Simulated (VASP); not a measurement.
# Cr (P4/nmm) in VASP: single point with PBE

Aim: the single point of Cr with PBE.

Program: VASP 6.6.1. These are calculated values, not measurements. Logs are shortened: lines on timing, memory, paths and dates and some standing lists are left out, and cuts for length are marked.

### Step 1. The cell of the first run

The structure is tetragonal, space group P4/nmm (No. 129). The conventional cell has a = 2.850 Å, b = 2.850 Å, c = 2.850 Å, α = 90.00°, β = 90.00°, γ = 90.00°. Cr (site symmetry 4mm) has 14 Cr at 2.43 to 2.85 Å within 3.2 Å.

### Step 2. Single point, PBE

The input, INCAR:

```
SYSTEM = Cr
PREC     = Accurate       ! precision mode
ENCUT    = 500            ! plane-wave cutoff, eV
EDIFF    = 1E-6           ! SCF threshold, eV
ISMEAR   = -1             ! smearing method
SIGMA    = 0.1            ! smearing width, eV
LREAL    = .FALSE.        ! projectors in reciprocal space
LASPH    = .TRUE.         ! aspherical terms in the spheres
NELM     = 120            ! most SCF steps
ALGO     = Normal         ! electronic algorithm
ISIF     = 2              ! what is computed and relaxed
LWAVE    = .FALSE.        ! write WAVECAR
LCHARG   = .FALSE.        ! write CHGCAR
GGA      = PE             ! functional
NBANDS   = 19             ! bands
GGA_COMPAT= .FALSE.
```

The input, KPOINTS:

```
regular mesh
0
G
  4 8 8
  0 0 0
```

The input, POSCAR:

```
Cr
1.0
   -2.8500000000      2.8500000000      2.8500000000
    0.0000000000      0.0000000000      2.8500000000
    0.0000000000      2.8500000000      0.0000000000
Cr
2
Direct
    0.0122807018     -0.0122807018     -0.0122807018
    0.4877192982      0.0122807018      0.0122807018
```

Potentials or basis: VASP PAW PBE potentials, release 64 (Cr_pv).

The run is started by

```console
cat potpaw_PBE.64/Cr_pv/POTCAR > POTCAR
mpirun -np 1 vasp_std > vasp.out
```

OUTCAR:

```text
SYSTEM = Cr
   PREC = Accurate
   ENCUT = 500
   EDIFF = 1E-6
   ISMEAR = -1
   LREAL = .FALSE.
   LASPH = .TRUE.
   NELM = 120
   ISIF = 2
   GGA = PE

 ion  position               nearest neighbor table
   1  0.012  0.988  0.988-   2 2.43   2 2.43   2 2.43   2 2.43   2 2.51   2 2.51   2 2.51   2 2.51

   2  0.488  0.012  0.012-   1 2.43   1 2.43   1 2.43   1 2.43   1 2.51   1 2.51   1 2.51   1 2.51

  LATTYP: Found a simple cubic cell.
 ALAT       =     2.8500000000

  Lattice vectors:

 A1 = (  -2.8500000000,   0.0000000000,   0.0000000000)
 A2 = (   0.0000000000,   0.0000000000,   2.8500000000)
 A3 = (   0.0000000000,   2.8500000000,   0.0000000000)

Analysis of symmetry for initial positions (statically):
=====================================================================
 Subroutine PRICEL returns:
 Original cell was already a primitive cell.

 Routine SETGRP: Setting up the symmetry group for a
 simple cubic supercell.

 Subroutine GETGRP returns: Found 16 space group operations
 (whereof  8 operations were pure point group operations)
 out of a pool of 48 trial point group operations.

The static configuration has the point symmetry C_4v.
 The point group associated with its full space group is D_4h.

Analysis of symmetry for dynamics (positions and initial velocities):
=====================================================================
 Subroutine PRICEL returns:
 Original cell was already a primitive cell.

 Routine SETGRP: Setting up the symmetry group for a
 simple cubic supercell.

 Subroutine GETGRP returns: Found 16 space group operations
 (whereof  8 operations were pure point group operations)
 out of a pool of 48 trial point group operations.

The dynamic configuration has the point symmetry C_4v.
 The point group associated with its full space group is D_4h.

 Subroutine INISYM returns: Found 16 space group operations
 (whereof  8 operations are pure point group operations),
 and found     1 'primitive' translations

----------------------------------------------------------------------------------------

                                     Primitive cell

  volume of cell :      23.1491

[... 74 lines left out ...]
   dimension x,y,z NGXF=    72 NGYF=   48 NGZF=   48
   ions per type =               2
   NGX,Y,Z   is equivalent  to a cutoff of  12.12, 14.00, 14.00 a.u.
   NGXF,Y,Z  is equivalent  to a cutoff of  24.25, 28.00, 28.00 a.u.
 SYSTEM =  Cr
   PREC   = accura    normal or accurate (medium, high low for compatibility)
   ISTART =      0    job   : 0-new  1-cont  2-samecut
   ICHARG =      2    charge: 1-file 2-atom 10-const
   ISPIN  =      1    spin polarized calculation?
   LNONCOLLINEAR =      F non collinear calculations
   LSORBIT =      F    spin-orbit coupling
   LASPH  =      T    aspherical Exc in radial PAW
   ENCUT  =  500.0 eV  36.75 Ry    6.06 a.u.   9.00  5.20  5.20*2*pi/ulx,y,z
   NELM   =    120;   NELMIN=  2; NELMDL= -5     # of ELM steps
   EDIFF  = 0.1E-05   stopping-criterion for ELM
   LREAL  =      F    real-space projection
   EDIFFG = 0.1E-04   stopping-criterion for IOM
   NSW    =      0    number of steps for IOM
   IBRION =     -1    ionic relax: 0-MD 1-quasi-New 2-CG
   NFREE  =      0    steps in history (QN), initial steepest desc. (CG)
   ISIF   =      2    stress and relaxation
   ISYM   =      2    0-nonsym 1-usesym 2-fastsym
   POTIM  = 0.5000    time-step for ionic-motion
   TEBEG  =    0.0;   TEEND  =   0.0 temperature during run
   PSTRESS=    0.0 pullay stress
   NELECT =      24.0000    total number of electrons
   NUPDOWN=      -1.0000    fix difference up-down
   EMIN   =  10.00;   EMAX   =-10.00  energy-range for DOS
   EFERMI =   0.00;   METHOD = LEGACY
   ISMEAR =    -1;   SIGMA  =   0.10  broadening in eV -4-tet -1-fermi 0-gaus
   EFERMI_NEDOS =   21; number of points for ismear=-14 and -15
   IALGO  =     38    algorithm
   IMIX   =      4    mixing-type and parameters
     AMIX     =   0.40;   BMIX     =  1.00
     AMIX_MAG =   1.60;   BMIX_MAG =  1.00
  volume/ion in A,a.u.               =      11.57        78.11
  Fermi-wavevector in a.u.,A,eV,Ry     =   1.656916  3.131116 37.353017  2.745369
  Thomas-Fermi vector in A             =   2.744758
   LORBIT       =      0    0 simple, 1 ext, 2 COOP (PROOUT), +10 PAW based schemes
   GGA     = PE    functional components
   LHFCALC =     F    Hartree Fock is set to
   AEXX    =    0.0000 exact exchange contribution
   IVDW    =     0    specifies the selected vdW correction
   LEPSILON=     F    determine dielectric tensor
   LRPA    =     F    only Hartree local field effects (RPA)
 non-spin polarized calculation
  energy-cutoff  :      500.00
  volume of cell :       23.15
 maximum number of plane-waves:       624
   NGX = 19   NGY = 11   NGZ = 11

 number of electron      24.0000002 magnetization

 Free energy of the ion-electron system (eV)
  ---------------------------------------------------
  ext. energy  EPLUGINS =         0.00000000
  ---------------------------------------------------
  free energy    TOTEN  =       -19.02695741 eV

  energy without entropy =      -18.98386475  energy(sigma->0) =      -19.00541108

 E-fermi :  10.7885     XC(G=0): -13.6625

 val. band max:       10.6180139899   @ k =   0.0000   0.3750  -0.3750
 cond. band min:      10.8704546538   @ k =   0.2500   0.0000   0.3750
 fundamental gap:      0.2524406638
 Fermi energy:        10.7885093893

 k-point     1 :       0.0000    0.0000    0.0000
  band No.  band energies     occupation
      1     -32.4340      2.00000
      2     -32.4340      2.00000
      3     -32.4284      2.00000
      4     -31.8088      2.00000
      5     -31.8003      2.00000
      6     -31.8003      2.00000
[... 505 lines left out ...]
      6     -31.8508      2.00000
[... 11 lines left out ...]
     18      16.2545      0.00000
     19      18.0198      0.00000

 [... further k-points ...]
[... 5 lines left out ...]
  --------------------------------------------------------------------------------------
  -------------------------------------------------------------------------------------
  Total       -0.0312633     -0.0126719     -0.0126719      0.0000000     -0.0000000     -0.0000000
  in kB       -2.1637673     -0.8770341     -0.8770341      0.0000000     -0.0000000     -0.0000000
  external PRESSURE =      -1.3059452 kB  Pullay stress =       0.0000000 kB

 VOLUME and BASIS-vectors are now :
 -----------------------------------------------------------------------------
  energy-cutoff  :      500.00
  volume of cell :       23.15
      direct lattice vectors                 reciprocal lattice vectors
    -2.850000000  2.850000000  2.850000000    -0.350877193  0.000000000  0.000000000
     0.000000000  0.000000000  2.850000000     0.350877193  0.000000000  0.350877193
     0.000000000  2.850000000  0.000000000     0.350877193  0.350877193  0.000000000

 POSITION                                       TOTAL-FORCE (eV/Angst)
 -----------------------------------------------------------------------------------
     -0.03500      2.85000      2.85000         0.407542      0.000000      0.000000
     -1.39000      1.42500      1.42500        -0.407542      0.000000      0.000000
 -----------------------------------------------------------------------------------
    total drift:                               -0.000000     -0.000000      0.000000

  FREE ENERGIE OF THE ION-ELECTRON SYSTEM (eV)
  ---------------------------------------------------
  free  energy   TOTEN  =       -19.0269574148 eV

  energy  without entropy=      -18.9838647479  energy(sigma->0) =      -19.00541108
```

OSZICAR:

```text
N       E                     dE             d eps       ncg     rms          rms(c)
DAV:   1     0.234691892533E+03    0.23469E+03   -0.13596E+04  1482   0.153E+03
DAV:   2    -0.141299188425E+02   -0.24882E+03   -0.24330E+03  1500   0.432E+02
DAV:   3    -0.222186472239E+02   -0.80887E+01   -0.79794E+01  1554   0.924E+01
DAV:   4    -0.223402115438E+02   -0.12156E+00   -0.12133E+00  1932   0.104E+01
DAV:   5    -0.223427940966E+02   -0.25826E-02   -0.25810E-02  1707   0.138E+00    0.182E+01
DAV:   6    -0.190569598583E+02    0.32858E+01   -0.14796E+01  1566   0.445E+01    0.269E+00
DAV:   7    -0.190468405209E+02    0.10119E-01   -0.33663E-01  1617   0.437E+00    0.160E+00
DAV:   8    -0.190272429140E+02    0.19598E-01   -0.17988E-02  1886   0.166E+00    0.191E-01
DAV:   9    -0.190270413513E+02    0.20156E-03   -0.32781E-03  1641   0.611E-01    0.940E-02
DAV:  10    -0.190269693232E+02    0.72028E-04   -0.15407E-04  1908   0.109E-01    0.436E-02
DAV:  11    -0.190269578985E+02    0.11425E-04   -0.34135E-05  1613   0.613E-02    0.511E-03
DAV:  12    -0.190269574148E+02    0.48371E-06   -0.10862E-06  1024   0.125E-02
   1 F= -.19026957E+02 E0= -.19005411E+02  d E =-.430927E-01
```

It took 9.7 s on 1 thread of Intel Xeon Platinum 8559C (Emerald Rapids), shared host; peak memory 0.15 GiB.

What came out:

- Free energy: -19.0270 eV
- Pressure: -0.1 GPa
- Largest force: 0.408 eV/Å
- Band gap on the k mesh: zero (band 12 reaches 12.05 eV, above the bottom of band 13 at 10.53 eV)

Forces in eV/Å, atoms in the order of the input:
```
Cr   0.408  0.000  0.000
Cr  -0.408  0.000  0.000
```

Levels at points of the mesh, in eV from the Fermi level:
```csv
k point,band 8,band 9,band 10,band 11,band 12,band 13,band 14,band 15,band 16,band 17
"(0.00, 0.00, 0.00)",-4.17,-4.14,-0.79,-0.76,-0.76,1.24,1.29,2.55,2.55,2.59
"(0.50, 0.00, 0.00)",-3.79,-1.96,-1.35,-0.27,-0.27,-0.26,-0.26,0.54,1.08,2.41
"(0.50, 0.50, 0.00)",-3.80,-1.72,-1.72,-0.32,-0.32,-0.19,-0.19,0.87,0.87,2.67
"(0.00, 0.50, 0.00)",-4.28,-2.31,-2.31,1.08,1.08,1.48,1.48,1.61,1.61,2.97
"(0.00, 0.50, 0.50)",-4.26,-2.29,-2.29,1.26,1.26,1.27,1.27,1.62,1.62,2.93
"(0.50, 0.50, 0.50)",-2.25,-2.17,-2.17,-2.10,-2.10,1.67,1.67,1.68,1.68,7.23
```

Caveat: the k points lie up to 0.55 Å⁻¹ apart; the run has no spin polarisation.
